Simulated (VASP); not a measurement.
# Zr3N (Pm-3m) in VASP: further runs

The runs below take Zr3N through relaxation of cell and atoms, single point, with PBE.

Program: VASP 6.6.1. These are calculated values, not measurements. Logs are shortened: lines on timing, memory, paths and dates and some standing lists are left out, and cuts for length are marked.

### 1 The cell of the first run

The structure is cubic, space group Pm-3m (No. 221). Conventional cell: a = 3.792 Å, b = 3.792 Å, c = 3.792 Å, α = 90.00°, β = 90.00°, γ = 90.00°. Within 3.5 Å of Zr (site symmetry 4/mmm) lie 8 Zr at 2.68 Å and 4 N at 2.68 Å. N (site symmetry m-3m) has 12 Zr at 2.68 Å within 3.5 Å.

### 2 Relaxation of cell and atoms, PBE

INCAR

```
PREC = Accurate
ENCUT = 600
EDIFF = 1E-7
ISMEAR = 0
SIGMA = 0.1
LREAL = False
LASPH = True
NELM = 60
ALGO = Normal
ISIF = 3
LWAVE = False
LCHARG = False
GGA = PE
IBRION = 2
NSW = 90
EDIFFG = -0.04
```

KPOINTS

```
regular mesh
0
Gamma
  4 4 4
```

POSCAR

```
Zr3N
1.0
    3.7919236224      0.0000000000      0.0000000000
    0.0000000000      3.7919236224      0.0000000000
    0.0000000000      0.0000000000      3.7919236224
Zr N
3 1
Direct
    0.0000000000      0.5000000000      0.5000000000
    0.5000000000      0.0000000000      0.5000000000
    0.5000000000      0.5000000000      0.0000000000
    0.0000000000      0.0000000000      0.0000000000
```

Potentials or basis: VASP PAW PBE potentials, release 64 (Zr_sv, N).

Launch:

```bash
cat potpaw_PBE.64/Zr_sv/POTCAR potpaw_PBE.64/N/POTCAR > POTCAR
mpirun -np 1 vasp_std > vasp.out
```

OUTCAR:

```text
PREC = Accurate
   ENCUT = 600
   EDIFF = 1E-7
   ISMEAR = 0
   LREAL = False
   LASPH = True
   NELM = 60
   ISIF = 3
   GGA = PE
   IBRION = 2
   NSW = 90
   EDIFFG = -0.04

 ion  position               nearest neighbor table
   1  0.000  0.500  0.500-   2 2.68   3 2.68   4 2.68   3 2.68   4 2.68   2 2.68   4 2.68   4 2.68
                             2 2.68   3 2.68   3 2.68   2 2.68
   2  0.500  0.000  0.500-   1 2.68   3 2.68   4 2.68   3 2.68   4 2.68   1 2.68   3 2.68   3 2.68
                             1 2.68   4 2.68   4 2.68   1 2.68
   3  0.500  0.500  0.000-   1 2.68   2 2.68   4 2.68   1 2.68   2 2.68   2 2.68   4 2.68   2 2.68
                             1 2.68   4 2.68   1 2.68   4 2.68
   4  0.000  0.000  0.000-   1 2.68   2 2.68   3 2.68   1 2.68   2 2.68   1 2.68   3 2.68   1 2.68
                             2 2.68   3 2.68   2 2.68   3 2.68

  LATTYP: Found a simple cubic cell.
 ALAT       =     3.7919236224

  Lattice vectors:

 A1 = (   3.7919236224,   0.0000000000,   0.0000000000)
 A2 = (   0.0000000000,   3.7919236224,   0.0000000000)
 A3 = (   0.0000000000,   0.0000000000,   3.7919236224)

Analysis of symmetry for initial positions (statically):
=====================================================================
 Subroutine PRICEL returns:
 Original cell was already a primitive cell.

 Routine SETGRP: Setting up the symmetry group for a
 simple cubic supercell.

 Subroutine GETGRP returns: Found 48 space group operations
 (whereof 48 operations were pure point group operations)
 out of a pool of 48 trial point group operations.

The static configuration has the point symmetry O_h .

Analysis of symmetry for dynamics (positions and initial velocities):
=====================================================================
 Subroutine PRICEL returns:
 Original cell was already a primitive cell.

 Routine SETGRP: Setting up the symmetry group for a
 simple cubic supercell.

 Subroutine GETGRP returns: Found 48 space group operations
 (whereof 48 operations were pure point group operations)
 out of a pool of 48 trial point group operations.

The dynamic configuration has the point symmetry O_h .

 Subroutine INISYM returns: Found 48 space group operations
 (whereof 48 operations are pure point group operations),
 and found     1 'primitive' translations

----------------------------------------------------------------------------------------

                                     Primitive cell

  volume of cell :      54.5229

  direct lattice vectors                    reciprocal lattice vectors
     3.791923622  0.000000000  0.000000000     0.263718392  0.000000000  0.000000000
     0.000000000  3.791923622  0.000000000     0.000000000  0.263718392  0.000000000
[... 84 lines left out ...]
   PSTRESS=    0.0 pullay stress
   NELECT =      41.0000    total number of electrons
   NUPDOWN=      -1.0000    fix difference up-down
   EMIN   =  10.00;   EMAX   =-10.00  energy-range for DOS
   EFERMI =   0.00;   METHOD = LEGACY
   ISMEAR =     0;   SIGMA  =   0.10  broadening in eV -4-tet -1-fermi 0-gaus
   EFERMI_NEDOS =   21; number of points for ismear=-14 and -15
   IALGO  =     38    algorithm
   IMIX   =      4    mixing-type and parameters
     AMIX     =   0.40;   BMIX     =  1.00
     AMIX_MAG =   1.60;   BMIX_MAG =  1.00
  volume/ion in A,a.u.               =      13.63        91.98
  Fermi-wavevector in a.u.,A,eV,Ry     =   1.488709  2.813252 30.153981  2.216255
  Thomas-Fermi vector in A             =   2.601710
   LORBIT       =      0    0 simple, 1 ext, 2 COOP (PROOUT), +10 PAW based schemes
   GGA     = PE    functional components
   LHFCALC =     F    Hartree Fock is set to
   AEXX    =    0.0000 exact exchange contribution
   IVDW    =     0    specifies the selected vdW correction
   LEPSILON=     F    determine dielectric tensor
   LRPA    =     F    only Hartree local field effects (RPA)
 conjugate gradient relaxation of ions
 non-spin polarized calculation
 Gauss-broadening in eV      SIGMA  =   0.10
  energy-cutoff  :      600.00
  volume of cell :       54.52
 maximum number of plane-waves:      1856
   NGX = 15   NGY = 15   NGZ = 15

--------------------------------------- Ionic step        1  -------------------------------------------

 number of electron      41.0000001 magnetization

 Free energy of the ion-electron system (eV)
  ---------------------------------------------------
  ext. energy  EPLUGINS =         0.00000000
  ---------------------------------------------------
  free energy    TOTEN  =       -30.14045026 eV

  energy without entropy =      -30.13240031  energy(sigma->0) =      -30.13642529

------------------------ aborting loop because EDIFF is reached ----------------------------------------

  FORCE on cell =-STRESS in cart. coord.  units (eV):
  Direction    XX          YY          ZZ          XY          YZ          ZX
  --------------------------------------------------------------------------------------
  -------------------------------------------------------------------------------------
  Total       12.3832678     12.3832678     12.3832678      0.0000000      0.0000000      0.0000000
  in kB      363.8874711    363.8874711    363.8874711      0.0000000      0.0000000      0.0000000
  external PRESSURE =     363.8874711 kB  Pullay stress =       0.0000000 kB
[... 25 lines left out ...]
--------------------------------------- Ionic step        2  -------------------------------------------

 number of electron      40.9999995 magnetization

 E-fermi :   7.7920     XC(G=0): -10.8191

 val. band max:        7.7272959086   @ k =   0.2500   0.2500   0.0000
 cond. band min:       7.8521704197   @ k =   0.2500   0.2500   0.2500
 fundamental gap:      0.1248745111
 Fermi energy:         7.7920453908

 k-point     1 :       0.0000    0.0000    0.0000
  band No.  band energies     occupation
      1     -41.1133      2.00000
      2     -40.8953      2.00000
      3     -40.8953      2.00000
      4     -19.4813      2.00000
      5     -19.4813      2.00000
      6     -19.4813      2.00000
[... 296 lines left out ...]
--------------------------------------- Ionic step        3  -------------------------------------------

 number of electron      41.0000001 magnetization

 Free energy of the ion-electron system (eV)
  ---------------------------------------------------
  ext. energy  EPLUGINS =         0.00000000
  ---------------------------------------------------
  free energy    TOTEN  =       -31.46069518 eV

  energy without entropy =      -31.44277722  energy(sigma->0) =      -31.45173620

 E-fermi :  10.0069     XC(G=0): -11.6622

 val. band max:        9.9431339709   @ k =   0.2500   0.2500   0.0000
 cond. band min:      10.0378075337   @ k =   0.5000   0.2500   0.2500
 fundamental gap:      0.0946735629
 Fermi energy:        10.0068766598

 k-point     1 :       0.0000    0.0000    0.0000
  band No.  band energies     occupation
      1     -38.7708      2.00000
      2     -38.3318      2.00000
      3     -38.3318      2.00000
      4     -17.4103      2.00000
      5     -17.4103      2.00000
      6     -17.4103      2.00000
[... 290 lines left out ...]
  FREE ENERGIE OF THE ION-ELECTRON SYSTEM (eV)
  ---------------------------------------------------
  free  energy   TOTEN  =       -31.4606951752 eV

  energy  without entropy=      -31.4427772155  energy(sigma->0) =      -31.45173620

 reached required accuracy - stopping structural energy minimisation
```

Run time: 27 s. Hardware: 1 thread of Intel Xeon 6975P-C (Granite Rapids), shared host; peak memory 0.17 GiB.

Results:

```
Free energy                           : -31.4607 eV
Relaxed volume                        : 17.28 Å³/atom
Relaxed cell                          : a = 4.104 Å, b = 4.104 Å, c = 4.104 Å, α = 90.00°, β = 90.00°, γ = 90.00°
Space group after relaxing (to 0.1 Å) : Pm-3m (No. 221)
Energy gained by relaxing             : 330.1 meV/atom
Ionic steps                           : 3
Pressure after relaxing               : 0.2 GPa
Band gap on the k mesh                : zero (an odd number of electrons rules out a gap without spin polarisation)
```

The path:
| step | energy change (eV) | largest force (eV/Å) | pressure (GPa) | volume (Å³) |
| --- | --- | --- | --- | --- |
| 1 | 0.0000 | 0.0000 | 36.39 | 54.52 |
| 2 | -0.7380 | 0.0000 | -11.93 | 82.78 |
| 3 | -1.3202 | 0.0000 | 0.18 | 69.11 |

Final structure:
```xyz
4
Lattice="4.1037 0.0000 0.0000 0.0000 4.1037 0.0000 0.0000 0.0000 4.1037" Properties=species:S:1:pos:R:3 pbc="T T T"
Zr    0.0000    2.0519    2.0519
Zr    2.0519    0.0000    2.0519
Zr    2.0519    2.0519    0.0000
N     0.0000    0.0000    0.0000
```

Caveat: the k points lie up to 0.38 Å⁻¹ apart in the final cell, too coarse for converged energies and pressures of a metal; the volume moved by over 15 % at a fixed basis, so the end points are rough.

### 3 Single point, PBE

This run uses another cell than the first one, of 17.33 Å³/atom.

INCAR

```
SYSTEM = Zr3N
PREC     = Accurate       ! precision mode
ENCUT    = 520            ! plane-wave cutoff, eV
EDIFF    = 1E-7           ! SCF threshold, eV
ISMEAR   = 0              ! smearing method
SIGMA    = 0.1            ! smearing width, eV
LREAL    = .False.        ! projectors in reciprocal space
LASPH    = .True.         ! aspherical terms in the spheres
NELM     = 100            ! most SCF steps
ALGO     = Normal         ! electronic algorithm
ISIF     = 2              ! what is computed and relaxed
LWAVE    = .False.        ! write WAVECAR
LCHARG   = .False.        ! write CHGCAR
GGA      = PE             ! functional
NBANDS   = 28             ! bands
```

KPOINTS

```
Automatic mesh
0
Gamma
  12 12 12
  0 0 0
```

POSCAR

```
Zr3N
1.0
    4.1080811094      0.0000000000      0.0000000000
    0.0000000000      4.1080811094      0.0000000000
    0.0000000000      0.0000000000      4.1080811094
Zr N
3 1
Direct
    0.0000000000      0.5000000000      0.5000000000
    0.5000000000      0.0000000000      0.5000000000
    0.5000000000      0.5000000000      0.0000000000
    0.0000000000      0.0000000000      0.0000000000
```

Potentials or basis: VASP PAW PBE potentials, release 64 (Zr_sv, N).

Launch:

```bash
cat potpaw_PBE.64/Zr_sv/POTCAR potpaw_PBE.64/N/POTCAR > POTCAR
mpirun -np 1 vasp_std > vasp.out
```

OUTCAR:

```text
SYSTEM = Zr3N
   PREC = Accurate
   ENCUT = 520
   EDIFF = 1E-7
   ISMEAR = 0
   LREAL = .False.
   LASPH = .True.
   NELM = 100
   ISIF = 2
   GGA = PE

 ion  position               nearest neighbor table
   1  0.000  0.500  0.500-   2 2.90   3 2.90   3 2.90   2 2.90   2 2.90   3 2.90   3 2.90   2 2.90

   2  0.500  0.000  0.500-   1 2.90   3 2.90   3 2.90   1 2.90   3 2.90   3 2.90   1 2.90   1 2.90

   3  0.500  0.500  0.000-   1 2.90   2 2.90   1 2.90   2 2.90   2 2.90   2 2.90   1 2.90   1 2.90

   4  0.000  0.000  0.000-

[... 945 lines left out ...]
  --------------------------------------------------------------------------------------
  -------------------------------------------------------------------------------------
  Total        0.0479140      0.0479140      0.0479140     -0.0000000      0.0000000     -0.0000000
  in kB        1.1072766      1.1072766      1.1072766     -0.0000000      0.0000000     -0.0000000
  external PRESSURE =       1.1072766 kB  Pullay stress =       0.0000000 kB

 VOLUME and BASIS-vectors are now :
 -----------------------------------------------------------------------------
  energy-cutoff  :      520.00
  volume of cell :       69.33
      direct lattice vectors                 reciprocal lattice vectors
     4.108081109  0.000000000  0.000000000     0.243422652  0.000000000  0.000000000
     0.000000000  4.108081109  0.000000000     0.000000000  0.243422652  0.000000000
     0.000000000  0.000000000  4.108081109     0.000000000  0.000000000  0.243422652

 POSITION                                       TOTAL-FORCE (eV/Angst)
 -----------------------------------------------------------------------------------
      0.00000      2.05404      2.05404         0.000000      0.000000      0.000000
      2.05404      0.00000      2.05404         0.000000      0.000000      0.000000
      2.05404      2.05404      0.00000         0.000000      0.000000      0.000000
      0.00000      0.00000      0.00000         0.000000      0.000000      0.000000
 -----------------------------------------------------------------------------------
    total drift:                                0.000000     -0.000000     -0.000000

  FREE ENERGIE OF THE ION-ELECTRON SYSTEM (eV)
  ---------------------------------------------------
  free  energy   TOTEN  =       -31.3650002644 eV

  energy  without entropy=      -31.3416764470  energy(sigma->0) =      -31.35333836
```

Run time: 54 s. Hardware: 1 thread of Intel Xeon 6975P-C (Granite Rapids), shared host; peak memory 0.26 GiB.

Results:

- Free energy: -31.3650 eV
- Pressure: 0.1 GPa
- Band gap on the k mesh: zero (an odd number of electrons rules out a gap without spin polarisation)

### 4 Relaxation of cell and atoms, PBE

This run uses another cell than the first one, of 17.28 Å³/atom.

INCAR

```
SYSTEM = Zr3N
  PREC = Accurate
  ENCUT = 600
  EDIFF = 1E-6
  ISMEAR = 0
  SIGMA = 0.1
  LREAL = .False.
  LASPH = .True.
  NELM = 100
  ALGO = Normal
  ISIF = 3
  LWAVE = .False.
  LCHARG = .False.
  GGA = PE
  IBRION = 2
  NSW = 100
  EDIFFG = -0.01
```

KPOINTS is that of step 3.

POSCAR

```
Zr3N
1.0
    4.1040084064      0.0000000000      0.0000000000
    0.0000000000      4.1040084064      0.0000000000
    0.0000000000      0.0000000000      4.1040084064
Zr N
3 1
Direct
    0.0000000000      0.5000000000      0.5000000000
    0.5000000000      0.0000000000      0.5000000000
    0.5000000000      0.5000000000      0.0000000000
    0.0000000000      0.0000000000      0.0000000000
```

Launch:

```bash
cat potpaw_PBE.64/Zr_sv/POTCAR potpaw_PBE.64/N/POTCAR > POTCAR
mpirun -np 1 vasp_std > vasp.out
```

Run time: 2.6 min. Hardware: 1 thread of Intel Xeon 6975P-C (Granite Rapids), shared host; peak memory 0.31 GiB.

The run converged. Its results:

```
Free energy                           : -31.3667 eV
Relaxed volume                        : 17.34 Å³/atom
Relaxed cell                          : a = 4.109 Å, b = 4.109 Å, c = 4.109 Å, α = 90.00°, β = 90.00°, γ = 90.00°
Space group after relaxing (to 0.1 Å) : Pm-3m (No. 221)
Energy gained by relaxing             : 0.1 meV/atom
Ionic steps                           : 3
Pressure after relaxing               : 0.0 GPa
Band gap on the k mesh                : zero (an odd number of electrons rules out a gap without spin polarisation)
```

Step by step:
```
step  energy change (eV)  largest force (eV/Å)  pressure (GPa)  volume (Å³)
   1              0.0000                0.0000            0.35        69.12
   2             -0.0002                0.0000           -0.16        69.50
   3             -0.0003                0.0000           -0.01        69.38
```

Final structure:
```
CELL_PARAMETERS angstrom
4.10904 0.00000 0.00000
0.00000 4.10904 0.00000
0.00000 0.00000 4.10904
ATOMIC_POSITIONS crystal
Zr 0.00000 0.50000 0.50000
Zr 0.50000 0.00000 0.50000
Zr 0.50000 0.50000 0.00000
N 0.00000 0.00000 0.00000
```

Levels at points of the mesh, in eV from the Fermi level:
```
           k point  band 17  band 18  band 19  band 20  band 21  band 22  band 23  band 24
(0.00, 0.00, 0.00)    -2.49    -2.38    -2.38    -2.27    -2.27    -2.27    -1.44     2.91
(0.50, 0.00, 0.00)    -2.91    -1.72    -0.30     0.29     0.53     0.86     0.86     1.40
(0.50, 0.50, 0.00)    -1.02    -1.02    -0.81    -0.46     0.93     0.93     1.62     1.86
(0.50, 0.50, 0.50)    -2.65    -2.65    -2.65    -0.48     0.53     0.53     0.53     2.59
```

### 5 The runs side by side

```tsv
task	cell	k mesh	cutoff (eV)	gap on the mesh (eV)	pressure (GPa)	relaxed volume (Å³/atom)
relaxation of cell and atoms	relaxed from a = 3.792 Å, 4 atoms	4 × 4 × 4	600	none	0.2	17.28
single point	a = 4.108 Å, 4 atoms	12 × 12 × 12	520	none	0.1	-
relaxation of cell and atoms	relaxed from a = 4.104 Å, 4 atoms	12 × 12 × 12	600	none	0.0	17.34
```

Alike in all rows: level PBE; potentials or basis VASP PAW PBE potentials, release 64 (Zr_sv, N); no spin polarisation; smearing gaussian 0.1 eV.

Caveats: some runs use coarse meshes; the volume moved by over 15 % at a fixed basis, so the end points are rough (at least some runs).

Absolute energies hang on the potentials; compare differences alone.

The gap in the log of VASP goes by the Fermi energy; the results here count the filled bands.